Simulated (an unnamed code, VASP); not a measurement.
Two plane-wave programs on TiO2

```xyz
6
Lattice="-1.8983 1.8983 4.8311 1.8983 -1.8983 4.8311 1.8983 1.8983 -4.8311" Properties=species:S:1:pos:R:3 pbc="T T T"
Ti    0.0000    0.0000    0.0000
Ti    0.0000    1.8983    2.4156
O     0.0000    1.8983    4.4072
O     0.0000    0.0000    1.9916
O     0.0000    1.8983    0.4240
O     0.0000    0.0000    7.6706
```

Alike in both runs: functional r2SCAN; k mesh 8 × 8 × 8; occupations gaussian, width 0.02 eV; no spin polarisation; Hubbard terms Ti d U = 4.0 eV.

The unnamed code relaxed the structure, and its values are those at the end. VASP's run is a single point on that final structure, the one shown.

```csv
,VASP,unnamed code
version,VASP 6.6.1,unnamed code
potentials or method,"VASP PAW PBE potentials, release 64 (Ti_sv, O)","scalar-relativistic, plane waves, PAW"
plane-wave cutoff (eV),520,500
valence electrons in the cell,48,48
```

The unnamed code gave:

```
gap on the k mesh at the Fermi level (eV) : 3.13
least direct gap on the mesh (eV)         : 3.43
pressure (GPa)                            : 0.0
rms of the force components (eV/Å)        : 0.000
```

Estimate VASP's values.

gap on the k mesh at the Fermi level (eV): 3.21; least direct gap on the mesh (eV): 3.52; pressure (GPa): 5.0; rms of the force components (eV/Å): 0.080.

VASP's potentials were made for PBE, not for r2SCAN. The programs project onto different local orbitals, so the same U acts differently, and such runs can settle in different states.

Time and hardware:

- unnamed code: 25 s of wall time on 2 threads of an Intel Xeon 6975P-C (Granite Rapids), started by `dft run input.yaml --threads 2 --pin off --max-ram 5120MiB --backend cpu --events-out ev --progress --plain --runs-dir out`.

Each time is that of a single run on a shared host, so it is rough. The unnamed code's time covers its whole relaxation, of 5 steps. The unnamed code was a development build. These times show the scale of the cost.
